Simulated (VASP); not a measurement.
Set up this calculation in VASP 6.6.1, as the native input.

```yaml
Task: single point
Functional: PBE
Dispersion: D3(BJ)
Potentials_or_basis: VASP PAW PBE potentials, release 64 (Si, O)
Cutoff: 600 eV
k_mesh: 6 × 6 × 4
Occupations: gaussian, width 0.05 eV
Spin: no spin polarisation
Dipole_correction: no
Further_INCAR_settings: ALGO = Normal; EDIFF = 1e-06; NBANDS = 34
```

The structure of SiO2 lies in POSCAR:

```
SiO2
1.0
    4.6716075778     -0.7376222491      0.0000000000
   -2.9746033950      4.4145419634      0.0000000000
    0.0000000000      0.0000000000      5.4226224950
Si O
3 6
Direct
    0.4662493943      0.0000000000      0.6666666667
    0.0000000000      0.4662493943      0.3333333333
    0.5337506057      0.5337506057      0.0000000000
    0.2737061067      0.4101938265      0.2200185250
    0.5898061735      0.8635122802      0.8866851916
    0.1364877198      0.7262938933      0.5533518583
    0.4101938265      0.2737061067      0.7799814750
    0.8635122802      0.5898061735      0.1133148084
    0.7262938933      0.1364877198      0.4466481417
```

The input as run:

INCAR

```
SYSTEM = SiO2
PREC = Accurate
ENCUT = 600
EDIFF = 1E-6
ISMEAR = 0
SIGMA = 0.05
LREAL = .FALSE.
LASPH = .TRUE.
NELM = 120
ALGO = Normal
ISIF = 2
LWAVE = .FALSE.
LCHARG = .FALSE.
GGA = PE
IVDW = 12
NBANDS = 34
GGA_COMPAT = .FALSE.
```

KPOINTS

```
Automatic mesh
0
G
  6 6 4
  0 0 0
```

Potentials or basis: VASP PAW PBE potentials, release 64 (Si, O).

Launch:

```sh
$ cat potpaw_PBE.64/Si/POTCAR potpaw_PBE.64/O/POTCAR > POTCAR
$ mpirun -np 1 vasp_std > vasp.out
```

It gave:

```yaml
Pressure: 37.2 GPa
Largest_force: 18.818 eV/Å
Band_gap_on_the_k_mesh: 5.25 eV (least direct gap 5.67 eV)
Dispersion_energy_per_atom: -0.164 eV
```

Caveat: the stress differs along the axes, from 34 to 41 GPa; forces of over 1 eV/Å act on the atoms, so gaps and moduli don't describe the material at rest.

Wall time 7.5 min on 1 thread of Oxide Virtual Turin-like Processor, on a shared host, peak memory 0.4 GiB.
